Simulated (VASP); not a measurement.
Write the native input for VASP 6.6.1 that does the following.

```yaml
Task: single point
Functional: PBE
Dispersion: D3(BJ)
Potentials_or_basis: VASP PAW PBE potentials, release 64 (B, H)
Cutoff: 420 eV
k_mesh: 3 × 3 × 1
Occupations: gaussian, width 0.1 eV
Spin: no spin polarisation
Dipole_correction: yes
Further_INCAR_settings: ALGO = Normal; EDIFF = 1e-06; NBANDS = 16; NELMDL = -8
```

The structure of B2H6 lies in POSCAR:

```
BH3
1.0
    8.1558973628      0.0000000000      0.0000000000
    0.0000000000      8.1558973628      0.0000000000
    0.0000000000      0.0000000000     27.3780230221
B H
2 6
Direct
    0.2478155819     -0.1414782287      0.6179272829
    0.2525444251     -0.3596513429      0.6182006678
    0.2499589414     -0.2502216798      0.6541735087
    0.2503698162     -0.2509249981      0.5817492092
    0.1181000302     -0.0722421878      0.6186135493
    0.3742745360     -0.0665258223      0.6187227346
    0.1260477654     -0.4345406767      0.6190355183
    0.3822943155     -0.4288364138      0.6191308183
```

The input as run:

INCAR

```
PREC = Accurate
ENCUT = 420
EDIFF = 1E-6
ISMEAR = 0
SIGMA = 0.1
LREAL = F
LASPH = T
NELM = 120
ALGO = Normal
ISIF = 2
LWAVE = F
LCHARG = T
LDIPOL = T
IDIPOL = 3
DIPOL = 0.5 0.5 0.618
GGA = PE
IVDW = 12
LELF = T
LVHAR = T
LVACPOTAV = T
NBANDS = 16
GGA_COMPAT = F
NELMDL = -8
```

KPOINTS

```
regular mesh
0
Gamma
  3 3 1
```

Potentials or basis: VASP PAW PBE potentials, release 64 (B, H).

Run with:

```sh
$ cat potpaw_PBE.64/B/POTCAR potpaw_PBE.64/H/POTCAR > POTCAR
$ mpirun -np 1 vasp_std > vasp.out
```

Results of the run:

```json
{
 "Largest force": "0.296 eV/Å",
 "Gap between the frontier levels": "5.74 eV, indirect (the least direct gap lies 3.6 meV higher)",
 "Dispersion energy per atom": "-0.012 eV",
 "Ionisation potential of the upper face": "7.74 eV"
}
```

Wall time 7.5 min on 1 thread of AMD EPYC 7R13, with other jobs on the host, peak memory 1 GiB.
